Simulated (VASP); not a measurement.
Wanted: the native input for a VASP 6.6.1 run.

```yaml
Task: relaxation of shape and atoms at fixed volume
Functional: PBE
Potentials_or_basis: VASP PAW PBE potentials, release 64 (Cl)
Cutoff: 500 eV
k_mesh: 5 × 5 × 3
Occupations: gaussian, width 0.01 eV
Spin: no spin polarisation
Dipole_correction: no
Further_INCAR_settings: ALGO = Normal; EDIFF = 1e-07; IBRION = 2; EDIFFG = -0.01; NSW = 80; ISIF = 4
```

The structure of Cl lies in POSCAR:

```
Cl
1.0
    3.1450000000     -2.2500000000      0.0000000000
    3.1450000000      2.2500000000      0.0000000000
    0.0000000000      0.0000000000      8.2100000000
Cl
4
Direct
    0.8700000000      0.1300000000      0.1000000000
    0.6300000000      0.3700000000      0.6000000000
    0.1300000000      0.8700000000      0.9000000000
    0.3700000000      0.6300000000      0.4000000000
```

These files were run (other wordings do the same):

INCAR

```
PREC = Accurate
ENCUT = 500
EDIFF = 1E-7
ISMEAR = 0
SIGMA = 0.01
LREAL = False
LASPH = True
NELM = 120
ALGO = Normal
ISIF = 4
LWAVE = False
LCHARG = False
GGA = PE
IBRION = 2
NSW = 80
EDIFFG = -0.01
GGA_COMPAT = False
NELMIN = 4
```

KPOINTS

```
regular mesh
0
Gamma
  5 5 3
```

Potentials or basis: VASP PAW PBE potentials, release 64 (Cl).

Run with:

```sh
$ cat potpaw_PBE.64/Cl/POTCAR > POTCAR
$ mpirun -np 1 vasp_std > vasp.out
```

It gave:

| Item | Value |
| --- | --- |
| Energy gained by relaxing | 9.8 meV/atom |
| Ionic steps | 16 |
| Pressure after relaxing | 0.6 GPa |
| Largest force after relaxing | 0.008 eV/Å |
| Band gap on the k mesh | 2.39 eV |

Caveat: this functional lacks dispersion, which holds the molecules together, so the pressure and a relaxed volume are unreliable.

Run time: 3.2 min on 1 thread of Intel(R) Xeon(R) Processor (Emerald Rapids), on a shared host, peak memory 0.21 GiB.
